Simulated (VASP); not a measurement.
# Si4C3 (Cmmm) in VASP: single point with PBE

Aim: the single point of Si4C3 with PBE.

Program: VASP 6.6.1. These are calculated values, not measurements. Logs are shortened: lines on timing, memory, paths and dates and some standing lists are left out, and cuts for length are marked.

### Step 1. The cell of the first run

It takes space group Cmmm (No. 65, orthorhombic). Conventional cell: a = 4.999 Å, b = 5.287 Å, c = 6.617 Å, α = 90.00°, β = 90.00°, γ = 90.00°. Si (site symmetry 2) has 1 C at 1.89 Å and 2 Si at 2.50 Å within 2.5 Å. C (site symmetry 2/m) has 2 C at 1.82 Å and 2 Si at 1.89 Å within 2.4 Å. C (site symmetry mmm) has 4 C at 1.82 Å within 2.4 Å.

The cell was generated, and may not be a known phase.

### Step 2. Single point, PBE

The input, INCAR:

```
SYSTEM = Si4C3
PREC     = Accurate       ! precision mode
ENCUT    = 600            ! plane-wave cutoff, eV
EDIFF    = 1E-6           ! SCF threshold, eV
ISMEAR   = 0              ! smearing method
SIGMA    = 0.2            ! smearing width, eV
LREAL    = .False.        ! projectors in reciprocal space
LASPH    = .True.         ! aspherical terms in the spheres
NELM     = 120            ! most SCF steps
ALGO     = Normal         ! electronic algorithm
ISIF     = 2              ! what is computed and relaxed
LWAVE    = .False.        ! write WAVECAR
LCHARG   = .False.        ! write CHGCAR
GGA      = PE             ! functional
NBANDS   = 23             ! bands
GGA_COMPAT= .False.
```

The input, KPOINTS:

```
regular mesh
0
Gamma
  4 4 2
  0 0 0
```

The input, POSCAR:

```
Si4C3
1.0
    2.4995405072     -2.6435331941      0.0000000000
    2.4995405072      2.6435331941      0.0000000000
    0.0000000000      0.0000000000      6.6166007192
Si C
4 3
Direct
    0.0000000000      0.5000000000      0.2136595810
    0.5000000000      0.0000000000      0.7863404190
    0.0000000000      0.5000000000      0.7863404190
    0.5000000000      0.0000000000      0.2136595810
    0.0000000000      0.5000000000      0.5000000000
    0.5000000000      0.0000000000      0.5000000000
    0.5000000000      0.5000000000      0.5000000000
```

Potentials or basis: VASP PAW PBE potentials, release 64 (Si, C).

Launch:

```sh
$ cat potpaw_PBE.64/Si/POTCAR potpaw_PBE.64/C/POTCAR > POTCAR
$ mpirun -np 1 vasp_std > vasp.out
```

OUTCAR:

```text
SYSTEM = Si4C3
   PREC = Accurate
   ENCUT = 600
   EDIFF = 1E-6
   ISMEAR = 0
   LREAL = .False.
   LASPH = .True.
   NELM = 120
   ISIF = 2
   GGA = PE

 ion  position               nearest neighbor table
   1  0.000  0.500  0.214-   5 1.89   4 2.50   4 2.50   4 2.64   4 2.64   3 2.83
   2  0.500  0.000  0.786-   6 1.89   3 2.50   3 2.50   3 2.64   3 2.64   4 2.83
   3  0.000  0.500  0.786-   5 1.89   2 2.50   2 2.50   2 2.64   2 2.64   1 2.83
   4  0.500  0.000  0.214-   6 1.89   1 2.50   1 2.50   1 2.64   1 2.64   2 2.83
   5  0.000  0.500  0.500-   7 1.82   7 1.82   1 1.89   3 1.89
   6  0.500  0.000  0.500-   7 1.82   7 1.82   2 1.89   4 1.89
   7  0.500  0.500  0.500-   5 1.82   6 1.82   6 1.82   5 1.82

  LATTYP: Found a base centered orthorhombic cell.
 ALAT       =     4.9990810144
 B/A-ratio  =     1.0576076629
 C/A-ratio  =     1.3235634110

  Lattice vectors:

 A1 = (   2.4995405072,  -2.6435331941,   0.0000000000)
 A2 = (   2.4995405072,   2.6435331941,   0.0000000000)
 A3 = (   0.0000000000,   0.0000000000,   6.6166007192)

Analysis of symmetry for initial positions (statically):
=====================================================================
 Subroutine PRICEL returns:
 Original cell was already a primitive cell.

 Routine SETGRP: Setting up the symmetry group for a
 base centered orthorhombic supercell.

 Subroutine GETGRP returns: Found  8 space group operations
 (whereof  8 operations were pure point group operations)
 out of a pool of  8 trial point group operations.

The static configuration has the point symmetry D_2h.

Analysis of symmetry for dynamics (positions and initial velocities):
=====================================================================
 Subroutine PRICEL returns:
 Original cell was already a primitive cell.

 Routine SETGRP: Setting up the symmetry group for a
 base centered orthorhombic supercell.

 Subroutine GETGRP returns: Found  8 space group operations
 (whereof  8 operations were pure point group operations)
 out of a pool of  8 trial point group operations.

The dynamic configuration has the point symmetry D_2h.

 Subroutine INISYM returns: Found  8 space group operations
 (whereof  8 operations are pure point group operations),
 and found     1 'primitive' translations

----------------------------------------------------------------------------------------

                                     Primitive cell

  volume of cell :      87.4399

  direct lattice vectors                    reciprocal lattice vectors
     2.499540507 -2.643533194  0.000000000     0.200036766 -0.189140806  0.000000000
     2.499540507  2.643533194  0.000000000     0.200036766  0.189140806  0.000000000
     0.000000000  0.000000000  6.616600719     0.000000000  0.000000000  0.151135008

  length of vectors
     3.638127334  3.638127334  6.616600719     0.275297934  0.275297934  0.151135008

  position of ions in fractional coordinates (direct lattice)
     0.000000000  0.500000000  0.213659581
     0.500000000  0.000000000  0.786340419
     0.000000000  0.500000000  0.786340419
     0.500000000  0.000000000  0.213659581
     0.000000000  0.500000000  0.500000000
     0.500000000  0.000000000  0.500000000
     0.500000000  0.500000000  0.500000000

  ion indices of the primitive-cell ions
   primitive index   ion index
                 1           1
                 2           2
                 3           3
                 4           4
                 5           5
                 6           6
                 7           7

----------------------------------------------------------------------------------------

 KPOINTS: regular mesh

Automatic generation of k-mesh.
 Grid dimensions read from file:
 generate k-points for:    4    4    2

 Generating k-lattice:

  Cartesian coordinates                     Fractional coordinates (reciprocal lattice)
     0.050009192 -0.047285202  0.000000000     0.250000000  0.000000000  0.000000000
     0.050009192  0.047285202  0.000000000     0.000000000  0.250000000  0.000000000
     0.000000000  0.000000000  0.075567504     0.000000000  0.000000000  0.500000000

  Length of vectors
     0.068824483  0.068824483  0.075567504

  Shift w.r.t. Gamma in fractional coordinates (k-lattice)
     0.000000000  0.000000000  0.000000000

 Subroutine IBZKPT returns following result:
 ===========================================

 Found     14 irreducible k-points:

 Following reciprocal coordinates:
            Coordinates               Weight
  0.000000  0.000000  0.000000      1.000000
  0.250000  0.000000  0.000000      4.000000
  0.500000  0.000000  0.000000      2.000000
  0.250000  0.250000  0.000000      2.000000
  0.500000  0.250000  0.000000      4.000000
 -0.250000  0.250000  0.000000      2.000000
  0.500000  0.500000  0.000000      1.000000
  0.000000  0.000000  0.500000      1.000000
  0.250000  0.000000  0.500000      4.000000
  0.500000  0.000000  0.500000      2.000000
  0.250000  0.250000  0.500000      2.000000
  0.500000  0.250000  0.500000      4.000000
 -0.250000  0.250000  0.500000      2.000000
  0.500000  0.500000  0.500000      1.000000
   k-points           NKPTS =     14   k-points in BZ     NKDIM =     14   number of bands    NBANDS=     23
   number of dos      NEDOS =    301   number of ions     NIONS =      7
   total plane-waves  NPLWV =  48600
   dimension x,y,z NGX =    30 NGY =   30 NGZ =   54
   dimension x,y,z NGXF=    60 NGYF=   60 NGZF=  108
   ions per type =               4   3
   NGX,Y,Z   is equivalent  to a cutoff of  13.71, 13.71, 13.57 a.u.
   NGXF,Y,Z  is equivalent  to a cutoff of  27.42, 27.42, 27.14 a.u.
 SYSTEM =  Si4C3
   PREC   = accura    normal or accurate (medium, high low for compatibility)
   ISTART =      0    job   : 0-new  1-cont  2-samecut
   ICHARG =      2    charge: 1-file 2-atom 10-const
   ISPIN  =      1    spin polarized calculation?
   LNONCOLLINEAR =      F non collinear calculations
   LSORBIT =      F    spin-orbit coupling
   LASPH  =      T    aspherical Exc in radial PAW
   ENCUT  =  600.0 eV  44.10 Ry    6.64 a.u.   7.27  7.27 13.21*2*pi/ulx,y,z
   NELM   =    120;   NELMIN=  2; NELMDL= -5     # of ELM steps
   EDIFF  = 0.1E-05   stopping-criterion for ELM
   LREAL  =      F    real-space projection
   EDIFFG = 0.1E-04   stopping-criterion for IOM
   NSW    =      0    number of steps for IOM
   IBRION =     -1    ionic relax: 0-MD 1-quasi-New 2-CG
   NFREE  =      0    steps in history (QN), initial steepest desc. (CG)
   ISIF   =      2    stress and relaxation
   ISYM   =      2    0-nonsym 1-usesym 2-fastsym
   POTIM  = 0.5000    time-step for ionic-motion
   TEBEG  =    0.0;   TEEND  =   0.0 temperature during run
   PSTRESS=    0.0 pullay stress
   NELECT =      28.0000    total number of electrons
   NUPDOWN=      -1.0000    fix difference up-down
   EMIN   =  10.00;   EMAX   =-10.00  energy-range for DOS
   EFERMI =   0.00;   METHOD = LEGACY
   ISMEAR =     0;   SIGMA  =   0.20  broadening in eV -4-tet -1-fermi 0-gaus
   EFERMI_NEDOS =   21; number of points for ismear=-14 and -15
   IALGO  =     38    algorithm
   IMIX   =      4    mixing-type and parameters
     AMIX     =   0.40;   BMIX     =  1.00
     AMIX_MAG =   1.60;   BMIX_MAG =  1.00
  volume/ion in A,a.u.               =      12.49        84.30
  Fermi-wavevector in a.u.,A,eV,Ry     =   1.120016  2.116523 17.067635  1.254436
  Thomas-Fermi vector in A             =   2.256659
   LORBIT       =      0    0 simple, 1 ext, 2 COOP (PROOUT), +10 PAW based schemes
   GGA     = PE    functional components
   LHFCALC =     F    Hartree Fock is set to
   AEXX    =    0.0000 exact exchange contribution
   IVDW    =     0    specifies the selected vdW correction
   LEPSILON=     F    determine dielectric tensor
   LRPA    =     F    only Hartree local field effects (RPA)
 non-spin polarized calculation
 Gauss-broadening in eV      SIGMA  =   0.20
  energy-cutoff  :      600.00
  volume of cell :       87.44
 maximum number of plane-waves:      2940
 NGX is ok and might be reduce to    30

 number of electron      27.9999999 magnetization

 Free energy of the ion-electron system (eV)
  ---------------------------------------------------
  ext. energy  EPLUGINS =         0.00000000
  ---------------------------------------------------
  free energy    TOTEN  =       -38.72282284 eV

  energy without entropy =      -38.67740107  energy(sigma->0) =      -38.70011196

 E-fermi :   7.6583     XC(G=0): -10.9332

 val. band max:        7.5801179630   @ k =   0.2500   0.2500   0.5000
 cond. band min:       7.6738885807   @ k =   0.5000   0.5000   0.0000
 fundamental gap:      0.0937706177
 Fermi energy:         7.6582667516

 k-point     1 :       0.0000    0.0000    0.0000
  band No.  band energies     occupation
      1      -9.0583      2.00000
      2      -3.9561      2.00000
      3      -2.6837      2.00000
      4      -1.7950      2.00000
      5       0.0382      2.00000
      6       0.5241      2.00000
[... 15 lines left out ...]
     22      15.2092      0.00000
     23      15.4946      0.00000

 k-point     2 :       0.2500    0.0000    0.0000
  band No.  band energies     occupation
      1      -8.5460      2.00000
      2      -3.9462      2.00000
      3      -3.3296      2.00000
      4      -2.0237      2.00000
      5       0.6105      2.00000
      6       0.8970      2.00000
[... 15 lines left out ...]
     22      12.8964      0.00000
     23      14.4786      0.00000
[... 284 lines left out ...]
     22      14.1697      0.00000
     23      15.0157      0.00000

 k-point    14 :       0.5000    0.5000    0.5000
  band No.  band energies     occupation
      1      -5.5291      2.00000
      2      -5.4569      2.00000
      3      -4.8632      2.00000
      4      -1.0282      2.00000
      5      -0.1890      2.00000
      6       1.2130      2.00000
[... 15 lines left out ...]
     22      14.0660      0.00000
     23      14.3112      0.00000

------------------------ aborting loop because EDIFF is reached ----------------------------------------

  FORCE on cell =-STRESS in cart. coord.  units (eV):
  Direction    XX          YY          ZZ          XY          YZ          ZX
  --------------------------------------------------------------------------------------
  -------------------------------------------------------------------------------------
  Total       -0.0689500     -0.1032797     -0.0214911     -0.0000000      0.0000000      0.0000000
  in kB       -1.2633828     -1.8924116     -0.3937844     -0.0000000      0.0000000      0.0000000
  external PRESSURE =      -1.1831929 kB  Pullay stress =       0.0000000 kB

 VOLUME and BASIS-vectors are now :
 -----------------------------------------------------------------------------
  energy-cutoff  :      600.00
  volume of cell :       87.44
      direct lattice vectors                 reciprocal lattice vectors
     2.499540507 -2.643533194  0.000000000     0.200036766 -0.189140806  0.000000000
     2.499540507  2.643533194  0.000000000     0.200036766  0.189140806  0.000000000
     0.000000000  0.000000000  6.616600719     0.000000000  0.000000000  0.151135008

 POSITION                                       TOTAL-FORCE (eV/Angst)
 -----------------------------------------------------------------------------------
      1.24977      1.32177      1.41370         0.000000     -0.000000      0.006094
      1.24977     -1.32177      5.20290        -0.000000      0.000000     -0.006094
      1.24977      1.32177      5.20290        -0.000000     -0.000000     -0.006094
      1.24977     -1.32177      1.41370         0.000000      0.000000      0.006094
      1.24977      1.32177      3.30830        -0.000000     -0.000000     -0.000000
      1.24977     -1.32177      3.30830        -0.000000     -0.000000     -0.000000
      2.49954      0.00000      3.30830        -0.000000     -0.000000     -0.000000
 -----------------------------------------------------------------------------------
    total drift:                                0.000000      0.000000      0.000000

  FREE ENERGIE OF THE ION-ELECTRON SYSTEM (eV)
  ---------------------------------------------------
  free  energy   TOTEN  =       -38.7228228384 eV

  energy  without entropy=      -38.6774010718  energy(sigma->0) =      -38.70011196
```

It took 65 s on 1 thread of Intel Xeon 8481C, shared host; peak memory 0.21 GiB.

Results:

| Property | Result |
| --- | --- |
| Free energy | -38.7228 eV |
| Pressure | -0.1 GPa |
| Largest force | 0.006 eV/Å |
| Band gap on the k mesh | zero (bands 14 and 15 overlap by 1.90 eV) |

Forces in eV/Å, atoms in the order of the input:
```
Si   0.000  0.000  0.006
Si   0.000  0.000 -0.006
Si   0.000  0.000 -0.006
Si   0.000  0.000  0.006
C    0.000  0.000  0.000
C    0.000  0.000  0.000
C    0.000  0.000  0.000
```

Caveat: the k points lie up to 0.47 Å⁻¹ apart, too coarse for converged energies and pressures of a metal.

The gap in the log of VASP goes by the Fermi energy; the results here count the filled bands.